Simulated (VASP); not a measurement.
# BaTe (Fm-3m) in VASP: a series of runs

Runs on BaTe. Level: PBEsol. Tasks: elastic constants.

Everything below comes from runs of VASP 6.6.1. Logs are shortened: lines on timing, memory, paths and dates and some standing lists are left out, and cuts for length are marked.

## Step 1: The cell of the first run

It takes space group Fm-3m (No. 225, cubic). Conventional cell: a = 6.943 Å, b = 6.943 Å, c = 6.943 Å, α = 90.00°, β = 90.00°, γ = 90.00°. Within 4.6 Å of Ba (site symmetry m-3m) lie 6 Te at 3.47 Å. Within 4.6 Å of Te (site symmetry m-3m) lie 6 Ba at 3.47 Å.

## Step 2: Elastic constants, PBEsol

INCAR

```
SYSTEM = BaTe
  PREC = Accurate
  ENCUT = 600
  EDIFF = 1E-8
  ISMEAR = 0
  SIGMA = 0.01
  LREAL = .FALSE.
  LASPH = .TRUE.
  NELM = 80
  ALGO = Normal
  ISIF = 3
  LWAVE = .FALSE.
  LCHARG = .FALSE.
  GGA = PS
  NBANDS = 15
  IBRION = 6
  NFREE = 2
  POTIM = 0.015
  NSW = 1
```

KPOINTS

```
Automatic mesh
0
G
  6 6 6
  0 0 0
```

POSCAR

```
BaTe
1.0
    0.0000000000      3.4713739177      3.4713739177
    3.4713739177      0.0000000000      3.4713739177
    3.4713739177      3.4713739177      0.0000000000
Ba Te
1 1
Direct
    0.0000000000      0.0000000000      0.0000000000
    0.5000000000      0.5000000000      0.5000000000
```

Potentials or basis: VASP PAW PBE potentials, release 64 (Ba_sv, Te).

Run with:

```console
$ cat potpaw_PBE.64/Ba_sv/POTCAR potpaw_PBE.64/Te/POTCAR > POTCAR
$ mpirun -np 1 vasp_std > vasp.out
```

OUTCAR:

```text
SYSTEM = BaTe
   PREC = Accurate
   ENCUT = 600
   EDIFF = 1E-8
   ISMEAR = 0
   LREAL = .FALSE.
   LASPH = .TRUE.
   NELM = 80
   ISIF = 3
   GGA = PS
   IBRION = 6
   NFREE = 2
   POTIM = 0.015
   NSW = 1

 ion  position               nearest neighbor table
   1  0.000  0.000  0.000-   2 3.47   2 3.47   2 3.47   2 3.47   2 3.47   2 3.47
   2  0.500  0.500  0.500-   1 3.47   1 3.47   1 3.47   1 3.47   1 3.47   1 3.47

  LATTYP: Found a face centered cubic cell.
 ALAT       =     6.9427478354

  Lattice vectors:

 A1 = (   0.0000000000,   3.4713739177,   3.4713739177)
 A2 = (   3.4713739177,   0.0000000000,   3.4713739177)
 A3 = (   3.4713739177,   3.4713739177,   0.0000000000)

Analysis of symmetry for initial positions (statically):
=====================================================================
 Subroutine PRICEL returns:
 Original cell was already a primitive cell.

 Routine SETGRP: Setting up the symmetry group for a
 face centered cubic supercell.

 Subroutine GETGRP returns: Found 48 space group operations
 (whereof 48 operations were pure point group operations)
 out of a pool of 48 trial point group operations.

The static configuration has the point symmetry O_h .

Analysis of symmetry for dynamics (positions and initial velocities):
=====================================================================
 Subroutine PRICEL returns:
 Original cell was already a primitive cell.

 Routine SETGRP: Setting up the symmetry group for a
 face centered cubic supercell.

 Subroutine GETGRP returns: Found 48 space group operations
 (whereof 48 operations were pure point group operations)
 out of a pool of 48 trial point group operations.

The dynamic configuration has the point symmetry O_h .

 Subroutine INISYM returns: Found 48 space group operations
 (whereof 48 operations are pure point group operations),
 and found     1 'primitive' translations

----------------------------------------------------------------------------------------

                                     Primitive cell

  volume of cell :      83.6631

  direct lattice vectors                    reciprocal lattice vectors
     0.000000000  3.471373918  3.471373918    -0.144035189  0.144035189  0.144035189
     3.471373918  0.000000000  3.471373918     0.144035189 -0.144035189  0.144035189
     3.471373918  3.471373918  0.000000000     0.144035189  0.144035189 -0.144035189

  length of vectors
     4.909264074  4.909264074  4.909264074     0.249476266  0.249476266  0.249476266

  position of ions in fractional coordinates (direct lattice)
     0.000000000  0.000000000  0.000000000
     0.500000000  0.500000000  0.500000000

  ion indices of the primitive-cell ions
   primitive index   ion index
                 1           1
                 2           2

----------------------------------------------------------------------------------------

 KPOINTS: Automatic mesh

Automatic generation of k-mesh.
 Grid dimensions read from file:
 generate k-points for:    6    6    6

 Generating k-lattice:

  Cartesian coordinates                     Fractional coordinates (reciprocal lattice)
    -0.024005865  0.024005865  0.024005865     0.166666667  0.000000000  0.000000000
     0.024005865 -0.024005865  0.024005865     0.000000000  0.166666667  0.000000000
[... 105 lines left out ...]
  -------------------------------------------------------------------------------------
  Total        0.1938517      0.1938517      0.1938517      0.0000000     -0.0000000      0.0000000
  in kB        3.7123245      3.7123245      3.7123245      0.0000000     -0.0000000      0.0000000
  external PRESSURE =       3.7123245 kB  Pullay stress =       0.0000000 kB
[... 89 lines left out ...]
  FREE ENERGIE OF THE ION-ELECTRON SYSTEM (eV)
  ---------------------------------------------------
  free  energy   TOTEN  =        -9.1821259577 eV

  energy  without entropy=       -9.1821259577  energy(sigma->0) =       -9.18212596

[... ionic steps 4 to 14 ...]

--------------------------------------- Ionic step       15  -------------------------------------------

 number of electron      16.0000000 magnetization

------------------------ aborting loop because EDIFF is reached ----------------------------------------
[... 67 lines left out ...]
--------------------------------------- Ionic step       17  -------------------------------------------

 number of electron      15.9999999 magnetization

 Free energy of the ion-electron system (eV)
  ---------------------------------------------------
  ext. energy  EPLUGINS =         0.00000000
  ---------------------------------------------------
  free energy    TOTEN  =        -9.18993525 eV

  energy without entropy =       -9.18993525  energy(sigma->0) =       -9.18993525

 E-fermi :   2.3957     XC(G=0):  -8.5095

 val. band max:        2.3111305599   @ k =   0.0000   0.0000   0.0000
 cond. band min:       3.6845514589   @ k =   0.0000   0.5000   0.5000
 fundamental gap:      1.3734208990
 Fermi energy:         2.3957329799

 k-point     1 :       0.0000    0.0000    0.0000
  band No.  band energies     occupation
      1     -24.6084      2.00000
      2      -9.7533      2.00000
      3      -9.7532      2.00000
      4      -9.7532      2.00000
      5      -7.3237      2.00000
      6       2.3111      2.00000
      7       2.3111      2.00000
      8       2.3111      2.00000
      9       5.1586      0.00000
     10       5.1590      0.00000
     11       5.1590      0.00000
     12       5.1603      0.00000
     13       5.8308      0.00000
     14       5.8315      0.00000
[... 401 lines left out ...]
      2     -10.0530      2.00000
      3      -9.9235      2.00000
      4      -9.7994      2.00000
      5      -6.7774      2.00000
      6       0.6433      2.00000
      7       1.2780      2.00000
      8       1.3283      2.00000
      9       5.4406      0.00000
     10       6.8833      0.00000
     11       7.1231      0.00000
     12       7.2777      0.00000
     13       8.7480      0.00000
     14       8.9383      0.00000
     15      10.3743      0.00000

 [... further k-points ...]

------------------------ aborting loop because EDIFF is reached ----------------------------------------

  FORCE on cell =-STRESS in cart. coord.  units (eV):
  Direction    XX          YY          ZZ          XY          YZ          ZX
  --------------------------------------------------------------------------------------
  -------------------------------------------------------------------------------------
  Total        0.1975824      0.1934300      0.1934300      0.0000000     -0.0000000      0.0000000
  in kB        3.7837698      3.7042498      3.7042498      0.0000000     -0.0000000      0.0000000
  external PRESSURE =       3.7307565 kB  Pullay stress =       0.0000000 kB
[... 17 lines left out ...]
  FREE ENERGIE OF THE ION-ELECTRON SYSTEM (eV)
  ---------------------------------------------------
  free  energy   TOTEN  =        -9.1899352509 eV

  energy  without entropy=       -9.1899352509  energy(sigma->0) =       -9.18993525

 INTERNAL STRAIN TENSORS FROM STRAINED CELLS
 ============================================

 INTERNAL STRAIN TENSOR FOR ION    1 for displacements in x,y,z  (eV/Angst):
          X           Y           Z          XY          YZ          ZX
  --------------------------------------------------------------------------------
  x    -0.00000    -0.00000     0.00000     0.00000    -0.00000    -0.00000
  y     0.00000     0.00000    -0.00000    -0.00000     0.00000     0.00000
  z     0.00000     0.00000    -0.00000     0.00000    -0.00000     0.00000

 INTERNAL STRAIN TENSORS FROM DISPLACED ATOMS
 ============================================

 INTERNAL STRAIN TENSOR FOR ION    1 for displacements in x,y,z  (eV/Angst):
          X           Y           Z          XY          YZ          ZX
  --------------------------------------------------------------------------------
  x     0.00000     0.00000     0.00000     0.00000     0.00000     0.00000
  y     0.00000     0.00000     0.00000     0.00000     0.00000     0.00000
  z     0.00000     0.00000     0.00000     0.00000     0.00000     0.00000

 INTERNAL STRAIN TENSOR FOR ION    2 for displacements in x,y,z  (eV/Angst):
          X           Y           Z          XY          YZ          ZX
  --------------------------------------------------------------------------------
  x     0.00000     0.00000     0.00000     0.00000     0.00000     0.00000
  y     0.00000     0.00000     0.00000     0.00000     0.00000     0.00000
  z     0.00000     0.00000     0.00000     0.00000     0.00000     0.00000

 Eigenvectors and eigenvalues of the dynamical matrix
 ----------------------------------------------------

   1 f  =    2.927141 THz    18.391770 2PiTHz   97.638916 cm-1    12.105677 meV
             X         Y         Z           dx          dy          dz
      0.000000  0.000000  0.000000    -0.637906    0.270741    0.028972
      3.471374  3.471374  3.471374     0.662540   -0.281197   -0.030091
[... 21 lines left out ...]
   6 f/i=    0.001694 THz     0.010641 2PiTHz    0.056494 cm-1     0.007004 meV
             X         Y         Z           dx          dy          dz
      0.000000  0.000000  0.000000    -0.188974   -0.537393   -0.440947
      3.471374  3.471374  3.471374    -0.181947   -0.517412   -0.424552

--------------------------------------------------------------------------------------------------------

 ELASTIC MODULI CONTR FROM IONIC RELAXATION (kBar)
 Direction    XX          YY          ZZ          XY          YZ          ZX
 --------------------------------------------------------------------------------
 XX           0.0000      0.0000      0.0000      0.0000      0.0000      0.0000
 YY           0.0000      0.0000      0.0000      0.0000      0.0000      0.0000
 ZZ           0.0000      0.0000      0.0000      0.0000      0.0000      0.0000
 XY           0.0000      0.0000      0.0000      0.0000      0.0000      0.0000
 YZ           0.0000      0.0000      0.0000      0.0000      0.0000      0.0000
 ZX           0.0000      0.0000      0.0000      0.0000      0.0000      0.0000
 --------------------------------------------------------------------------------

 TOTAL ELASTIC MODULI (kBar)
 Direction    XX          YY          ZZ          XY          YZ          ZX
 --------------------------------------------------------------------------------
 XX         822.7495     85.3969     85.3969     -0.0000      0.0000     -0.0000
 YY          85.3969    822.7495     85.3969     -0.0000     -0.0000     -0.0000
 ZZ          85.3969     85.3969    822.7495     -0.0000      0.0000     -0.0000
 XY          -0.0000     -0.0000     -0.0000    109.9632      0.0000      0.0000
 YZ           0.0000     -0.0000      0.0000      0.0000    109.9632      0.0000
 ZX          -0.0000     -0.0000     -0.0000      0.0000      0.0000    109.9632
 --------------------------------------------------------------------------------
```

Wall time 5.7 min (1 thread of Intel Xeon 6975P-C (Granite Rapids), shared host); peak memory 0.36 GiB.

Results:

- Elastic constants C11, C12, C44: 83, 9, 11 GPa
- Voigt bulk modulus: 33 GPa
- Highest phonon frequency at Γ, LO-TO splitting left out: 98 cm⁻¹

Phonon frequencies in cm⁻¹ (negative: imaginary):
```
              q point     frequencies
(0.000, 0.000, 0.000)  0 0 0 98 98 98
```

Elastic tensor in Voigt notation (GPa, in the Cartesian axes of the cell as first typed):
```
83  9  9  0  0  0
 9 83  9  0  0  0
 9  9 83  0  0  0
 0  0  0 11  0  0
 0  0  0  0 11  0
 0  0  0  0  0 11
```

Clamped-ion elastic tensor (GPa):
```
83  9  9  0  0  0
 9 83  9  0  0  0
 9  9 83  0  0  0
 0  0  0 11  0  0
 0  0  0  0 11  0
 0  0  0  0  0 11
```

Note on the elastic constants: the cell is under a pressure of 0.37 GPa, the mean of the first three numbers on OUTCAR's first "in kB" line. With IBRION = 6, VASP's tables follow a convention in which the nine constants of the upper-left block (C11, C12, …, C33) lack the cell's pressure, while stability, moduli and sound speeds follow from the slopes of stress against strain, which include it. So 0.37 GPa was added to those nine, and the others, such as C44, are unchanged. That makes C11 83 GPa in place of 82. The table in the OUTCAR excerpt is as VASP printed it.

Caveat: the PAW data sets were made with another functional, which shifts forces and pressure a little; spin-orbit coupling is left out, which moves the levels of the heavy elements.

[end of part 1 of 2]
